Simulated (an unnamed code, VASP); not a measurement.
# InAg in VASP and in the unnamed code

```
CELL_PARAMETERS angstrom
3.46479 0.00000 0.00000
0.00000 3.46479 0.00000
0.00000 0.00000 3.46479
ATOMIC_POSITIONS crystal
In 0.50000 0.47114 0.47114
Ag 0.00000 0.00000 0.00000
```

Alike in both runs: task single point; functional LDA; k mesh 14 × 14 × 14; occupations gaussian, width 0.15 eV; no spin polarisation.

|  | VASP | unnamed code |
| --- | --- | --- |
| version | VASP 6.6.1 | unnamed code |
| potentials or method | VASP PAW LDA potentials, release 64 (In_d, Ag), cutoff 500 eV | scalar-relativistic, plane waves, PAW |
| valence electrons in the cell | 24 | 32 |

The unnamed code gave:

- gap on the k mesh at the Fermi level (eV): none
- pressure (GPa): -4.8
- traceless stress, the component that is largest in VASP (GPa): 0.44
- rms of the force components (eV/Å): 0.127

Question: Which values does VASP return?

Answer: gap on the k mesh at the Fermi level (eV): none; pressure (GPa): -4.7; traceless stress, the component that is largest in VASP (GPa): 0.44; rms of the force components (eV/Å): 0.130.

LDA's correlation is that of Perdew and Zunger in VASP and of Perdew and Wang (1992) in the unnamed code. Atom by atom the forces differ by 0.003 eV/Å (rms over components). A gap of «none» marks a metal or a gap that the smearing closes. VASP's potentials hold 24 valence electrons a cell and the unnamed code's 32, so a difference there can come from the potentials and not from the codes.
